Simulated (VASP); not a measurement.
# CdF2 (Cc) in VASP: single point with PBE+D3(BJ)

Aim: the single point of CdF2 with PBE+D3(BJ).

Program: VASP 6.6.1. These are calculated values, not measurements. Logs are shortened: lines on timing, memory, paths and dates and some standing lists are left out, and cuts for length are marked.

## (1) The cell of the first run

The structure is monoclinic, space group Cc (No. 9). Conventional cell: a = 3.034 Å, b = 5.252 Å, c = 13.321 Å, α = 90.00°, β = 90.00°, γ = 90.00°. Within 2.7 Å of Cd (site symmetry 1) lie 2 F at 2.07 Å. F (site symmetry 1) has 1 Cd at 2.07 Å within 2.7 Å. F (site symmetry 1) has 1 Cd at 2.07 Å within 2.7 Å.

## (2) Single point, PBE+D3(BJ)

INCAR

```
ALGO = Normal
EDIFF = 1E-6
ENCUT = 600
GGA = PE
GGA_COMPAT = False
ISIF = 2
ISMEAR = 0
IVDW = 12
LASPH = True
LCHARG = False
LREAL = False
LWAVE = False
NBANDS = 43
NELM = 120
PREC = Accurate
SIGMA = 0.1
```

KPOINTS

```
k-points
0
Gamma
  6 6 2
```

POSCAR

```
CdF2
1.0
    1.5168922600     -2.6261685800      0.0000000000
    1.5168922600      2.6261685800      0.0000000000
    0.0000000000      0.0000000000     13.3205991000
Cd F
2 4
Direct
    0.6622926700      0.9956260000      0.1554096600
    0.9956260000      0.6622926700      0.6554096600
    0.6638381600      0.0192955000      0.3108193200
    0.6859621700      0.9971715000      0.0000000000
    0.9971715000      0.6859621700      0.5000000000
    0.0192955000      0.6638381600      0.8108193200
```

Potentials or basis: VASP PAW PBE potentials, release 64 (Cd_sv_GW, F).

Command:

```console
$ cat potpaw_PBE.64/Cd_sv_GW/POTCAR potpaw_PBE.64/F/POTCAR > POTCAR
$ mpirun -np 1 vasp_std > vasp.out
```

OUTCAR:

```text
EDIFF = 1E-6
   ENCUT = 600
   GGA = PE
   ISIF = 2
   ISMEAR = 0
   IVDW = 12
   LASPH = True
   LREAL = False
   NELM = 120
   PREC = Accurate
 IVDW          = 12

 ion  position               nearest neighbor table
   1  0.662  0.996  0.155-   4 2.07   3 2.07
   2  0.996  0.662  0.655-   5 2.07   6 2.07
   3  0.664  0.019  0.311-   1 2.07
   4  0.686  0.997  0.000-   1 2.07
   5  0.997  0.686  0.500-   2 2.07
   6  0.019  0.664  0.811-   2 2.07

  LATTYP: Found a base centered orthorhombic cell.
 ALAT       =     3.0337845200
 B/A-ratio  =     1.7312822072
 C/A-ratio  =     4.3907532035

  Lattice vectors:

 A1 = (   1.5168922600,  -2.6261685800,   0.0000000000)
 A2 = (   1.5168922600,   2.6261685800,   0.0000000000)
 A3 = (   0.0000000000,   0.0000000000,  13.3205991000)

Analysis of symmetry for initial positions (statically):
=====================================================================
 Subroutine PRICEL returns:
 Original cell was already a primitive cell.

 Routine SETGRP: Setting up the symmetry group for a
 base centered orthorhombic supercell.

 Subroutine GETGRP returns: Found  2 space group operations
 (whereof  1 operations were pure point group operations)
 out of a pool of  8 trial point group operations.

The static configuration has the point symmetry C_1 .
 The point group associated with its full space group is C_1h.

Analysis of symmetry for dynamics (positions and initial velocities):
=====================================================================
 Subroutine PRICEL returns:
 Original cell was already a primitive cell.

 Routine SETGRP: Setting up the symmetry group for a
 base centered orthorhombic supercell.

 Subroutine GETGRP returns: Found  2 space group operations
 (whereof  1 operations were pure point group operations)
 out of a pool of  8 trial point group operations.

The dynamic configuration has the point symmetry C_1 .
 The point group associated with its full space group is C_1h.

 Subroutine INISYM returns: Found  2 space group operations
 (whereof  1 operations are pure point group operations),
 and found     1 'primitive' translations

----------------------------------------------------------------------------------------
[... 100 lines left out ...]
   NELM   =    120;   NELMIN=  2; NELMDL= -5     # of ELM steps
   EDIFF  = 0.1E-05   stopping-criterion for ELM
   LREAL  =      F    real-space projection
   EDIFFG = 0.1E-04   stopping-criterion for IOM
   NSW    =      0    number of steps for IOM
   IBRION =     -1    ionic relax: 0-MD 1-quasi-New 2-CG
   NFREE  =      0    steps in history (QN), initial steepest desc. (CG)
   ISIF   =      2    stress and relaxation
   ISYM   =      2    0-nonsym 1-usesym 2-fastsym
   POTIM  = 0.5000    time-step for ionic-motion
   TEBEG  =    0.0;   TEEND  =   0.0 temperature during run
   PSTRESS=    0.0 pullay stress
   NELECT =      68.0000    total number of electrons
   NUPDOWN=      -1.0000    fix difference up-down
   EMIN   =  10.00;   EMAX   =-10.00  energy-range for DOS
   EFERMI =   0.00;   METHOD = LEGACY
   ISMEAR =     0;   SIGMA  =   0.10  broadening in eV -4-tet -1-fermi 0-gaus
   EFERMI_NEDOS =   21; number of points for ismear=-14 and -15
   IALGO  =     38    algorithm
   IMIX   =      4    mixing-type and parameters
     AMIX     =   0.40;   BMIX     =  1.00
     AMIX_MAG =   1.60;   BMIX_MAG =  1.00
  volume/ion in A,a.u.               =      17.69       119.36
  Fermi-wavevector in a.u.,A,eV,Ry     =   1.411348  2.667061 27.101487  1.991903
  Thomas-Fermi vector in A             =   2.533209
   LORBIT       =      0    0 simple, 1 ext, 2 COOP (PROOUT), +10 PAW based schemes
   GGA     = PE    functional components
   LHFCALC =     F    Hartree Fock is set to
   AEXX    =    0.0000 exact exchange contribution
   IVDW    =    12    specifies the selected vdW correction
   LEPSILON=     F    determine dielectric tensor
   LRPA    =     F    only Hartree local field effects (RPA)
 non-spin polarized calculation
 Gauss-broadening in eV      SIGMA  =   0.10
  energy-cutoff  :      600.00
  volume of cell :      106.13
 maximum number of plane-waves:      3584
   NGX = 13   NGY = 13   NGZ = 53

 number of electron      68.0000006 magnetization

 Free energy of the ion-electron system (eV)
  ---------------------------------------------------
  ext. energy  EPLUGINS =         0.00000000
  ---------------------------------------------------
  free energy    TOTEN  =       -14.32646356 eV

  energy without entropy =      -14.32646356  energy(sigma->0) =      -14.32646356

 E-fermi :  -1.1179     XC(G=0):  -9.0803

 val. band max:       -1.5093172395   @ k =   0.0000   0.0000   0.0000
 cond. band min:      -0.7385654806   @ k =   0.0000   0.0000   0.0000
 fundamental gap:      0.7707517589
 Fermi energy:        -1.1178912000

 k-point     1 :       0.0000    0.0000    0.0000
  band No.  band energies     occupation
      1    -103.4547      2.00000
      2    -103.4547      2.00000
      3     -64.5688      2.00000
      4     -64.5687      2.00000
      5     -64.5687      2.00000
      6     -64.5687      2.00000
[... 1093 lines left out ...]
     42       9.6477      0.00000
     43      12.5897      0.00000

 [... further k-points ...]

------------------------ aborting loop because EDIFF is reached ----------------------------------------

 Edisp (eV)   -0.71995

 E8    (eV) :    -0.2692

  FORCE on cell =-STRESS in cart. coord.  units (eV):
  Direction    XX          YY          ZZ          XY          YZ          ZX
  --------------------------------------------------------------------------------------
  -------------------------------------------------------------------------------------
  Total       4.72283     4.73263   -18.54091     0.00000     0.00000     0.00049
  in kB      71.29875    71.44661  -279.90491     0.00000     0.00000     0.00733
  external pressure =      -45.72 kB  Pullay stress =        0.00 kB

 VOLUME and BASIS-vectors are now :
 -----------------------------------------------------------------------------
  energy-cutoff  :      600.00
  volume of cell :      106.13
      direct lattice vectors                 reciprocal lattice vectors
     1.516892260 -2.626168580  0.000000000     0.329621301 -0.190391433  0.000000000
     1.516892260  2.626168580  0.000000000     0.329621301  0.190391433  0.000000000
     0.000000000  0.000000000 13.320599100     0.000000000  0.000000000  0.075071699

 POSITION                                       TOTAL-FORCE (eV/Angst)
 -----------------------------------------------------------------------------------
      2.51488      0.87539      2.07015         0.043241      0.000002      0.000337
      2.51488     -0.87539      8.73045         0.043241     -0.000002      0.000337
      1.03624     -1.69268      4.14030        -0.021578     -0.005837     -2.157462
      2.55313      0.81729      0.00000        -0.021663      0.005822      2.157125
      2.55313     -0.81729      6.66030        -0.021663     -0.005822      2.157125
      1.03624      1.69268     10.80060        -0.021578      0.005837     -2.157462
 -----------------------------------------------------------------------------------
    total drift:                                0.004027     -0.000000      0.001476

  FREE ENERGIE OF THE ION-ELECTRON SYSTEM (eV)
  ---------------------------------------------------
  free  energy   TOTEN  =       -15.0464173093 eV

  energy  without entropy=      -15.0464173084  energy(sigma->0) =      -15.04641731
```

OSZICAR:

```text
N       E                     dE             d eps       ncg     rms          rms(c)
DAV:   1     0.160486813813E+04    0.16049E+04   -0.41927E+04  2436   0.213E+03
DAV:   2     0.186836728448E+03   -0.14180E+04   -0.13247E+04  2236   0.798E+02
DAV:   3    -0.122063119253E+02   -0.19904E+03   -0.19287E+03  3552   0.338E+02
DAV:   4    -0.222719325905E+02   -0.10066E+02   -0.10009E+02  3280   0.107E+02
[... 11 lines left out ...]
DAV:  16    -0.143269918811E+02    0.39528E-02   -0.70509E-03  3208   0.799E-01    0.972E-01
DAV:  17    -0.143265503278E+02    0.44155E-03   -0.99798E-04  3581   0.288E-01    0.450E-01
DAV:  18    -0.143264988858E+02    0.51442E-04   -0.53154E-05  3309   0.751E-02    0.289E-01
DAV:  19    -0.143264644640E+02    0.34422E-04   -0.88712E-05  3221   0.892E-02    0.789E-02
DAV:  20    -0.143264635601E+02    0.90389E-06   -0.41031E-06  2520   0.219E-02
   1 F= -.15046417E+02 E0= -.15046417E+02  d E =-.900615E-09
```

stdout:

```text
POSCAR found type information on POSCAR CdF
 POSCAR found :  2 types and       6 ions
 scaLAPACK will be used
 LDA part: xc-table for (Slater+PW92), standard interpolation
 POSCAR, INCAR and KPOINTS ok, starting setup
 FFT: planning ... GRIDC
 FFT: planning ... GRID_SOFT
 FFT: planning ... GRID
 WAVECAR not read
 entering main loop
```

Wall time 3.2 min (1 thread of Intel Xeon Platinum 8259CL at 2.50GHz (Skylake/Cascade Lake), shared host); peak memory 0.33 GiB.

What came out:

- Free energy: -15.0464 eV
- Pressure: -4.6 GPa
- Largest force: 2.158 eV/Å
- Band gap on the k mesh: 0.77 eV
- Dispersion energy per atom: -0.120 eV

Forces on the atoms (eV/Å):
```
Cd   0.043  0.000  0.000
Cd   0.043  0.000  0.000
F   -0.022 -0.006 -2.157
F   -0.022  0.006  2.157
F   -0.022 -0.006  2.157
F   -0.022  0.006 -2.157
```

Levels at points of the mesh, in eV from the valence-band top:
| k point | band 30 | band 31 | band 32 | band 33 | band 34 | band 35 | band 36 | band 37 | band 38 | band 39 |
| --- | --- | --- | --- | --- | --- | --- | --- | --- | --- | --- |
| (0.00, 0.00, 0.00) | -0.15 | -0.06 | -0.06 | 0.00 | 0.00 | 0.77 | 1.38 | 6.07 | 6.56 | 11.30 |
| (0.50, 0.00, 0.00) | -1.14 | -0.52 | -0.40 | -0.33 | -0.20 | 1.89 | 1.92 | 4.60 | 4.69 | 11.41 |
| (0.50, 0.50, 0.00) | -1.14 | -0.52 | -0.40 | -0.33 | -0.20 | 1.89 | 1.93 | 4.60 | 4.69 | 11.44 |
| (0.00, 0.00, 0.50) | -0.19 | -0.02 | -0.02 | -0.02 | -0.02 | 1.09 | 1.09 | 6.31 | 6.31 | 11.87 |
| (0.50, 0.00, 0.50) | -1.19 | -0.48 | -0.48 | -0.25 | -0.25 | 1.91 | 1.91 | 4.65 | 4.65 | 11.49 |
| (0.50, 0.50, 0.50) | -1.19 | -0.48 | -0.48 | -0.25 | -0.25 | 1.91 | 1.91 | 4.65 | 4.65 | 11.52 |

Caveat: the cell stands under tension; forces of over 1 eV/Å act on the atoms, so gaps and moduli don't describe the material at rest. A k mesh can miss the band edges.
